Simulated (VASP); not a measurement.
# Zn3Se2S in VASP: a series of runs

Runs on Zn3Se2S. Level: PBE. Tasks: single point.

Program: VASP 6.6.1. These are calculated values, not measurements. Logs are shortened: lines on timing, memory, paths and dates and some standing lists are left out, and cuts for length are marked.

## (1) The cell of the first run

The structure is orthorhombic, space group Cmc2_1 (No. 36). Conventional cell: a = 11.943 Å, b = 6.890 Å, c = 6.527 Å, α = 90.00°, β = 90.00°, γ = 90.00°. Within 3.1 Å of Zn (site symmetry 1) lie 1 S at 2.36 Å and 3 Se at 2.48 Å. Zn (site symmetry m) has 2 S at 2.37 Å and 2 Se at 2.48 Å within 3.1 Å. Within 3.3 Å of Se (site symmetry 1) lie 4 Zn at 2.48 Å. Within 3.1 Å of S (site symmetry m) lie 4 Zn at 2.36 to 2.37 Å.

## (2) Single point, PBE

The input, INCAR:

```
ALGO = Normal
EDIFF = 1E-7
ENCUT = 520
GGA = PE
ISIF = 2
ISMEAR = 0
LASPH = True
LCHARG = False
LREAL = False
LWAVE = False
NBANDS = 66
NELM = 60
PREC = Accurate
SIGMA = 0.1
```

The input, KPOINTS:

```
k-points
0
Gamma
  2 2 2
```

The input, POSCAR:

```
Zn3Se2S
1.0
    0.0000000000      0.0000000000     -6.5274593000
    0.0000000000      6.8900644000      0.0000000000
    5.9712693000     -3.4450322000      0.0000000000
Zn Se S
6 4 2
Direct
    0.5003540000      0.5121540000      0.6784600000
    0.4834410000      0.1554990000      0.0000000000
    0.5003540000      0.8336940000      0.3215400000
    0.0003540000      0.1663060000      0.6784600000
    0.9834410000      0.8445010000      0.0000000000
    0.0003540000      0.4878460000      0.3215400000
    0.1204950000      0.5034360000      0.6702300000
    0.1204950000      0.8332060000      0.3297700000
    0.6204950000      0.1667940000      0.6702300000
    0.6204950000      0.4965640000      0.3297700000
    0.1198610000      0.1625390000      0.0000000000
    0.6198610000      0.8374610000      0.0000000000
```

Potentials or basis: VASP PAW PBE potentials, release 64 (Zn, Se, S).

Command:

```sh
cat potpaw_PBE.64/Zn/POTCAR potpaw_PBE.64/Se/POTCAR potpaw_PBE.64/S/POTCAR > POTCAR
mpirun -np 1 vasp_std > vasp.out
```

OUTCAR:

```text
EDIFF = 1E-7
   ENCUT = 520
   GGA = PE
   ISIF = 2
   ISMEAR = 0
   LASPH = True
   LREAL = False
   NELM = 60
   PREC = Accurate

 ion  position               nearest neighbor table
   1  0.500  0.512  0.678-  12 2.36   9 2.48  10 2.48   7 2.48
   2  0.483  0.155  0.000-  12 2.37  11 2.37  10 2.48   9 2.48
   3  0.500  0.834  0.322-  12 2.36  10 2.48   9 2.48   8 2.48
   4  0.000  0.166  0.678-  11 2.36   7 2.48   8 2.48   9 2.48
   5  0.983  0.845  0.000-  11 2.37  12 2.37   7 2.48   8 2.48
   6  0.000  0.488  0.322-  11 2.36   8 2.48   7 2.48  10 2.48
   7  0.120  0.503  0.670-   4 2.48   6 2.48   5 2.48   1 2.48
   8  0.120  0.833  0.330-   6 2.48   4 2.48   5 2.48   3 2.48
   9  0.620  0.167  0.670-   1 2.48   3 2.48   2 2.48   4 2.48
  10  0.620  0.497  0.330-   3 2.48   1 2.48   2 2.48   6 2.48
  11  0.120  0.163  0.000-   4 2.36   6 2.36   5 2.37   2 2.37
  12  0.620  0.837  0.000-   1 2.36   3 2.36   2 2.37   5 2.37

  LATTYP: Found a base centered orthorhombic cell.
 ALAT       =     6.8900644000
 B/A-ratio  =     1.7332985451
 C/A-ratio  =     0.9473727561

  Lattice vectors:

 A1 = (  -5.9712693000,   3.4450322000,   0.0000000000)
 A2 = (   5.9712693000,   3.4450322000,   0.0000000000)
 A3 = (   0.0000000000,   0.0000000000,  -6.5274593000)

Analysis of symmetry for initial positions (statically):
=====================================================================
 Subroutine PRICEL returns:
 Original cell was already a primitive cell.

 Routine SETGRP: Setting up the symmetry group for a
 base centered orthorhombic supercell.

 Subroutine GETGRP returns: Found  4 space group operations
 (whereof  2 operations were pure point group operations)
 out of a pool of  8 trial point group operations.

The static configuration has the point symmetry C_1h.
 The point group associated with its full space group is C_2v.

Analysis of symmetry for dynamics (positions and initial velocities):
=====================================================================
 Subroutine PRICEL returns:
 Original cell was already a primitive cell.

 Routine SETGRP: Setting up the symmetry group for a
 base centered orthorhombic supercell.

 Subroutine GETGRP returns: Found  4 space group operations
 (whereof  2 operations were pure point group operations)
 out of a pool of  8 trial point group operations.

The dynamic configuration has the point symmetry C_1h.
 The point group associated with its full space group is C_2v.

 Subroutine INISYM returns: Found  4 space group operations
 (whereof  2 operations are pure point group operations),
 and found     1 'primitive' translations

----------------------------------------------------------------------------------------

                                     Primitive cell

  volume of cell :     268.5555

  direct lattice vectors                    reciprocal lattice vectors
     0.000000000  0.000000000 -6.527459300     0.000000000  0.000000000 -0.153198964
     0.000000000  6.890064400  0.000000000     0.083734291  0.145136524  0.000000000
     5.971269300 -3.445032200  0.000000000     0.167468582  0.000000000  0.000000000

  length of vectors
     6.527459300  6.890064400  6.893787342     0.153198964  0.167559071  0.167468582

  position of ions in fractional coordinates (direct lattice)
     0.500354000  0.512154000  0.678460000
     0.483441000  0.155499000  0.000000000
     0.500354000  0.833694000  0.321540000
     0.000354000  0.166306000  0.678460000
     0.983441000  0.844501000  0.000000000
     0.000354000  0.487846000  0.321540000
     0.120495000  0.503436000  0.670230000
     0.120495000  0.833206000  0.329770000
     0.620495000  0.166794000  0.670230000
     0.620495000  0.496564000  0.329770000
     0.119861000  0.162539000  0.000000000
     0.619861000  0.837461000  0.000000000

  ion indices of the primitive-cell ions
   primitive index   ion index
                 1           1
                 2           2
                 3           3
                 4           4
                 5           5
                 6           6
                 7           7
                 8           8
                 9           9
                10          10
                11          11
                12          12

----------------------------------------------------------------------------------------

 KPOINTS: k-points

Automatic generation of k-mesh.
 Grid dimensions read from file:
 generate k-points for:    2    2    2

 Generating k-lattice:

  Cartesian coordinates                     Fractional coordinates (reciprocal lattice)
     0.000000000  0.000000000 -0.076599482     0.500000000  0.000000000  0.000000000
     0.041867145  0.072568262  0.000000000     0.000000000  0.500000000  0.000000000
     0.083734291  0.000000000  0.000000000     0.000000000  0.000000000  0.500000000

  Length of vectors
     0.076599482  0.083779535  0.083734291

  Shift w.r.t. Gamma in fractional coordinates (k-lattice)
     0.000000000  0.000000000  0.000000000

 Subroutine IBZKPT returns following result:
 ===========================================

 Found      6 irreducible k-points:

 Following reciprocal coordinates:
            Coordinates               Weight
  0.000000  0.000000  0.000000      1.000000
  0.500000  0.000000  0.000000      1.000000
  0.000000  0.500000  0.000000      2.000000
  0.500000  0.500000  0.000000      2.000000
  0.000000  0.000000  0.500000      1.000000
  0.500000  0.000000  0.500000      1.000000
   k-points           NKPTS =      6   k-points in BZ     NKDIM =      6   number of bands    NBANDS=     66
   number of dos      NEDOS =    301   number of ions     NIONS =     12
   total plane-waves  NPLWV = 145800
   dimension x,y,z NGX =    50 NGY =   54 NGZ =   54
   dimension x,y,z NGXF=   100 NGYF=  108 NGZF=  108
   ions per type =               6   4   2
   NGX,Y,Z   is equivalent  to a cutoff of  12.73, 13.03, 13.02 a.u.
   NGXF,Y,Z  is equivalent  to a cutoff of  25.47, 26.06, 26.04 a.u.
 SYSTEM =  unknown system
   PREC   = accura    normal or accurate (medium, high low for compatibility)
   ISTART =      0    job   : 0-new  1-cont  2-samecut
   ICHARG =      2    charge: 1-file 2-atom 10-const
   ISPIN  =      1    spin polarized calculation?
   LNONCOLLINEAR =      F non collinear calculations
   LSORBIT =      F    spin-orbit coupling
   LASPH  =      T    aspherical Exc in radial PAW
   ENCUT  =  520.0 eV  38.22 Ry    6.18 a.u.  12.14 12.81 12.82*2*pi/ulx,y,z
   NELM   =     60;   NELMIN=  2; NELMDL= -5     # of ELM steps
   EDIFF  = 0.1E-06   stopping-criterion for ELM
   LREAL  =      F    real-space projection
   EDIFFG = 0.1E-05   stopping-criterion for IOM
   NSW    =      0    number of steps for IOM
   IBRION =     -1    ionic relax: 0-MD 1-quasi-New 2-CG
   NFREE  =      0    steps in history (QN), initial steepest desc. (CG)
   ISIF   =      2    stress and relaxation
   ISYM   =      2    0-nonsym 1-usesym 2-fastsym
   POTIM  = 0.5000    time-step for ionic-motion
   TEBEG  =    0.0;   TEEND  =   0.0 temperature during run
   PSTRESS=    0.0 pullay stress
   NELECT =     108.0000    total number of electrons
   NUPDOWN=      -1.0000    fix difference up-down
   EMIN   =  10.00;   EMAX   =-10.00  energy-range for DOS
   EFERMI =   0.00;   METHOD = LEGACY
   ISMEAR =     0;   SIGMA  =   0.10  broadening in eV -4-tet -1-fermi 0-gaus
   EFERMI_NEDOS =   21; number of points for ismear=-14 and -15
   IALGO  =     38    algorithm
   IMIX   =      4    mixing-type and parameters
     AMIX     =   0.40;   BMIX     =  1.00
     AMIX_MAG =   1.60;   BMIX_MAG =  1.00
  volume/ion in A,a.u.               =      22.38       151.03
  Fermi-wavevector in a.u.,A,eV,Ry     =   1.208383  2.283513 19.867094  1.460190
  Thomas-Fermi vector in A             =   2.343993
   LORBIT       =      0    0 simple, 1 ext, 2 COOP (PROOUT), +10 PAW based schemes
   GGA     = PE    functional components
   LHFCALC =     F    Hartree Fock is set to
   AEXX    =    0.0000 exact exchange contribution
   IVDW    =     0    specifies the selected vdW correction
   LEPSILON=     F    determine dielectric tensor
   LRPA    =     F    only Hartree local field effects (RPA)
 non-spin polarized calculation
 Gauss-broadening in eV      SIGMA  =   0.10
  energy-cutoff  :      520.00
  volume of cell :      268.56
 maximum number of plane-waves:      7252
 NGX is ok and might be reduce to    50

 number of electron     108.0000010 magnetization

 Free energy of the ion-electron system (eV)
  ---------------------------------------------------
  ext. energy  EPLUGINS =         0.00000000
  ---------------------------------------------------
  free energy    TOTEN  =       -37.63578672 eV

  energy without entropy =      -37.63578672  energy(sigma->0) =      -37.63578672

 E-fermi :   1.9914     XC(G=0):  -9.2791

 val. band max:        1.5400648052   @ k =   0.0000   0.0000   0.0000
 cond. band min:       3.0078203305   @ k =   0.0000   0.0000   0.0000
 fundamental gap:      1.4677555253
 Fermi energy:         1.9914201539

 k-point     1 :       0.0000    0.0000    0.0000
  band No.  band energies     occupation
      1     -11.5197      2.00000
      2     -10.7549      2.00000
      3     -10.5835      2.00000
      4     -10.5595      2.00000
      5     -10.4810      2.00000
      6     -10.4799      2.00000
[... 58 lines left out ...]
     65       7.7154      0.00000
     66       8.7960      0.00000

 k-point     2 :       0.5000    0.0000    0.0000
  band No.  band energies     occupation
      1     -11.1601      2.00000
      2     -11.1601      2.00000
      3     -10.5689      2.00000
      4     -10.5689      2.00000
      5     -10.4689      2.00000
      6     -10.4689      2.00000
[... 58 lines left out ...]
     65       7.9183      0.00000
     66       7.9320      0.00000

 k-point     3 :       0.0000    0.5000    0.0000
  band No.  band energies     occupation
      1     -11.1286      2.00000
      2     -11.0733      2.00000
      3     -10.7319      2.00000
      4     -10.5877      2.00000
      5     -10.4976      2.00000
      6     -10.4305      2.00000
[... 58 lines left out ...]
     65       7.1063      0.00000
     66       8.0603      0.00000

 k-point     4 :       0.5000    0.5000    0.0000
  band No.  band energies     occupation
      1     -10.8792      2.00000
      2     -10.8792      2.00000
      3     -10.7823      2.00000
      4     -10.7823      2.00000
      5     -10.5781      2.00000
      6     -10.5781      2.00000
[... 58 lines left out ...]
     65       6.9691      0.00000
     66       6.9691      0.00000

 k-point     5 :       0.0000    0.0000    0.5000
  band No.  band energies     occupation
      1     -11.1466      2.00000
      2     -11.0463      2.00000
      3     -10.7582      2.00000
      4     -10.5631      2.00000
      5     -10.4734      2.00000
      6     -10.4625      2.00000
[... 58 lines left out ...]
     65       7.1268      0.00000
     66       8.1103      0.00000

 k-point     6 :       0.5000    0.0000    0.5000
  band No.  band energies     occupation
      1     -10.8860      2.00000
      2     -10.8860      2.00000
      3     -10.7704      2.00000
      4     -10.7704      2.00000
      5     -10.5835      2.00000
      6     -10.5835      2.00000
[... 58 lines left out ...]
     65       6.9913      0.00000
     66       6.9913      0.00000

------------------------ aborting loop because EDIFF is reached ----------------------------------------

  FORCE on cell =-STRESS in cart. coord.  units (eV):
  Direction    XX          YY          ZZ          XY          YZ          ZX
  --------------------------------------------------------------------------------------
  -------------------------------------------------------------------------------------
  Total        0.2325632      0.2681174      0.0527131      0.0000000      0.0000000      0.0000000
  in kB        1.3874505      1.5995632      0.3144814      0.0000000      0.0000000      0.0000000
  external PRESSURE =       1.1004984 kB  Pullay stress =       0.0000000 kB

 VOLUME and BASIS-vectors are now :
 -----------------------------------------------------------------------------
  energy-cutoff  :      520.00
  volume of cell :      268.56
      direct lattice vectors                 reciprocal lattice vectors
     0.000000000  0.000000000 -6.527459300     0.000000000  0.000000000 -0.153198964
     0.000000000  6.890064400  0.000000000     0.083734291  0.145136524  0.000000000
     5.971269300 -3.445032200  0.000000000     0.167468582  0.000000000  0.000000000

 POSITION                                       TOTAL-FORCE (eV/Angst)
 -----------------------------------------------------------------------------------
      4.05127      1.19146     -3.26604         0.000737      0.000428      0.002472
      0.00000      1.07140     -3.15564         0.000000     -0.000144      0.009235
      1.92000      4.63649     -3.26604        -0.000737      0.000428      0.002472
      4.05127     -1.19146     -0.00231         0.000737     -0.000428      0.002472
      0.00000      5.81867     -6.41937         0.000000      0.000144      0.009235
      1.92000      2.25357     -0.00231        -0.000737     -0.000428      0.002472
      4.00212      1.15974     -0.78653        -0.004847     -0.003000     -0.002154
      1.96915      4.60477     -0.78653         0.004847     -0.003000     -0.002154
      4.00212     -1.15974     -4.05026        -0.004847      0.003000     -0.002154
      1.96915      2.28529     -4.05026         0.004847      0.003000     -0.002154
      0.00000      1.11990     -0.78239         0.000000      0.004805     -0.009871
      0.00000      5.77016     -4.04612         0.000000     -0.004805     -0.009871
 -----------------------------------------------------------------------------------
    total drift:                                0.000026     -0.000014     -0.000583

  FREE ENERGIE OF THE ION-ELECTRON SYSTEM (eV)
  ---------------------------------------------------
  free  energy   TOTEN  =       -37.6357867157 eV

  energy  without entropy=      -37.6357867157  energy(sigma->0) =      -37.63578672
```

It took 4 min on 1 thread of Intel Xeon Platinum 8259CL at 2.50GHz (Skylake/Cascade Lake), shared host; peak memory 0.41 GiB.

What came out:

- Free energy: -37.6358 eV
- Pressure: 0.1 GPa
- Largest force: 0.011 eV/Å
- Band gap on the k mesh: 1.47 eV

Forces in eV/Å, atoms in the order of the input:
```
Zn   0.001  0.000  0.002
Zn   0.000  0.000  0.009
Zn  -0.001  0.000  0.002
Zn   0.001  0.000  0.002
Zn   0.000  0.000  0.009
Zn  -0.001  0.000  0.002
Se  -0.005 -0.003 -0.002
Se   0.005 -0.003 -0.002
Se  -0.005  0.003 -0.002
Se   0.005  0.003 -0.002
S    0.000  0.005 -0.010
S    0.000 -0.005 -0.010
```

Stress tensor (GPa, compression positive):
```
0.14 0.00 0.00
0.00 0.16 0.00
0.00 0.00 0.03
```

Caveat: the k points lie up to 0.53 Å⁻¹ apart.

## (3) Single point, PBE

This run uses another cell than the first one, of 22.33 Å³/atom.

The input, INCAR:

```
SYSTEM = Zn3Se2S
PREC = Accurate
ENCUT = 520
EDIFF = 1E-6
ISMEAR = 0
SIGMA = 0.1
LREAL = .FALSE.
LASPH = .TRUE.
NELM = 60
ALGO = Normal
ISIF = 2
LWAVE = .FALSE.
LCHARG = .TRUE.
GGA = PE
LELF = .TRUE.
LVHAR = .TRUE.
NBANDS = 66
```

The input, KPOINTS:

```
regular mesh
0
G
  2 2 2
  0 0 0
```

The input, POSCAR:

```
Zn3Se2S
1.0
    0.0002188535     -0.0011630413     -6.5196584355
   -0.0012087892      6.8904377181      0.0012918819
    5.9665789121     -3.4463662125     -0.0008790185
Zn Se S
6 4 2
Direct
    0.5003823904      0.5129494074      0.6788420357
    0.4832933292      0.1562629090      0.0001022697
    0.5005394113      0.8341606595      0.3213120036
    0.0003720830      0.1657855613      0.6786302296
    0.9834105333      0.8435899322     -0.0001234614
    0.0003859492      0.4871400653      0.3212010584
    0.1203832151      0.5025162662      0.6699772347
    0.1205020201      0.8324299978      0.3297948706
    0.6204014253      0.1676208451      0.6702161307
    0.6204249024      0.4975610598      0.3300454962
    0.1199087346      0.1615869232     -0.0000959172
    0.6199960060      0.8383963733      0.0000980493
```

Potentials or basis: VASP PAW PBE potentials, release 64 (Zn, Se, S).

Command:

```sh
cat potpaw_PBE.64/Zn/POTCAR potpaw_PBE.64/Se/POTCAR potpaw_PBE.64/S/POTCAR > POTCAR
mpirun -np 1 vasp_std > vasp.out
```

Run time: 3.9 min. Hardware: 1 thread of Intel Xeon Platinum 8259CL at 2.50GHz (Skylake/Cascade Lake), shared host; peak memory 0.41 GiB.

The run converged. Its results:

```yaml
Free_energy: -37.6351 eV
Pressure: 0.2 GPa
Largest_force: 0.014 eV/Å
Band_gap_on_the_k_mesh: 1.48 eV
```

Forces in eV/Å, atoms in the order of the input:
```
Zn  -0.006  0.001  0.003
Zn   0.000  0.001 -0.001
Zn   0.005  0.002  0.005
Zn  -0.003 -0.003  0.002
Zn   0.003  0.002  0.001
Zn   0.005 -0.003  0.002
Se  -0.002  0.006 -0.005
Se   0.000  0.008 -0.002
Se   0.000 -0.008 -0.002
Se  -0.001 -0.010 -0.002
S    0.000  0.014 -0.001
S    0.000 -0.011  0.000
```

Levels at points of the mesh, in eV from the valence-band top:
```tsv
k point	band 52	band 53	band 54	band 55	band 56	band 57
(0.00, 0.00, 0.00)	-0.07	-0.01	0.00	1.48	2.51	4.08
(0.50, 0.00, 0.00)	-0.45	-0.43	-0.43	2.95	2.95	3.90
(0.00, 0.50, 0.00)	-0.80	-0.73	-0.67	3.27	3.70	3.80
(0.50, 0.50, 0.00)	-1.35	-1.26	-1.26	3.10	3.10	4.14
(0.00, 0.00, 0.50)	-0.89	-0.65	-0.58	3.26	3.71	3.78
(0.50, 0.00, 0.50)	-1.35	-1.26	-1.26	3.08	3.09	4.14
(0.00, 0.50, 0.50)	-0.80	-0.73	-0.67	3.27	3.69	3.80
(0.50, 0.50, 0.50)	-1.35	-1.26	-1.26	3.10	3.10	4.14
```

Caveat: the k points lie up to 0.53 Å⁻¹ apart.
